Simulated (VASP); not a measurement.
Write the native input for VASP 6.6.1 that does the following.

```yaml
Task: single point
Functional: PBEsol
Potentials_or_basis: VASP PAW PBE potentials, release 64 (Co, C)
Cutoff: 520 eV
k_mesh: 12 × 12 × 1
Occupations: gaussian, width 0.1 eV
Spin: collinear spin, ferromagnetic start
Starting_moments: "[1.94, 1.89, 1.94, 2.0] μB"
Dipole_correction: yes
Further_INCAR_settings: ALGO = Normal; EDIFF = 1e-06; NBANDS = 28
```

The structure of Co3C lies in POSCAR:

```
Co3C
1.0
    2.4564222732      0.0000000000      0.0000000000
   -1.2282111366      2.1273240910      0.0000000000
    0.0000000000      0.0000000000     22.9694135544
Co C
3 1
Direct
    0.3333333333      0.6666666667      0.3700573364
    0.6666666667      0.3333333333      0.4551379596
    0.3333333333      0.6666666667      0.5402158258
    0.3333333333      1.0000000000      0.6041216901
```

One way to write it, as run:

INCAR

```
SYSTEM = Co3C
PREC     = Accurate       ! precision mode
ENCUT    = 520            ! plane-wave cutoff, eV
EDIFF    = 1E-6           ! SCF threshold, eV
ISMEAR   = 0              ! smearing method
SIGMA    = 0.1            ! smearing width, eV
LREAL    = .False.        ! projectors in reciprocal space
LASPH    = .True.         ! aspherical terms in the spheres
NELM     = 150            ! most SCF steps
ALGO     = Normal         ! electronic algorithm
ISIF     = 2              ! what is computed and relaxed
LWAVE    = .False.        ! write WAVECAR
LCHARG   = .True.         ! write CHGCAR
ISPIN    = 2              ! spin polarisation
MAGMOM   = 1.94 1.89 1.94 2 ! initial moments
LORBIT   = 11             ! projections on sites
LMAXMIX  = 4              ! l up to which the mixer works
LDIPOL   = .True.       
IDIPOL   = 3            
DIPOL    = 0.5 0.5 0.492
GGA      = PS             ! functional
LELF     = .True.         ! ELF
LVHAR    = .True.       
LVACPOTAV= .True.       
NBANDS   = 28             ! bands
```

KPOINTS

```
regular mesh
0
Gamma
  12 12 1
  0 0 0
```

Potentials or basis: VASP PAW PBE potentials, release 64 (Co, C).

Command:

```sh
$ cat potpaw_PBE.64/Co/POTCAR potpaw_PBE.64/C/POTCAR > POTCAR
$ mpirun -np 1 vasp_std > vasp.out
```

Results of the run:

```
Largest force                                         : 1.059 eV/Å
Net moment                                            : 3.68 μB per cell
Site moments                                          : Co +1.72, +1.57, +0.49; C -0.06 μB
Valence electrons inside the program's atomic spheres : Co 8.19, 8.40, 8.78; C 2.15
```

Caveat: the PAW data sets were made with another functional, which shifts forces and pressure a little.

Run time: 37 min on 1 thread of Intel Xeon 8259CL (shared host), peak memory 0.52 GiB.
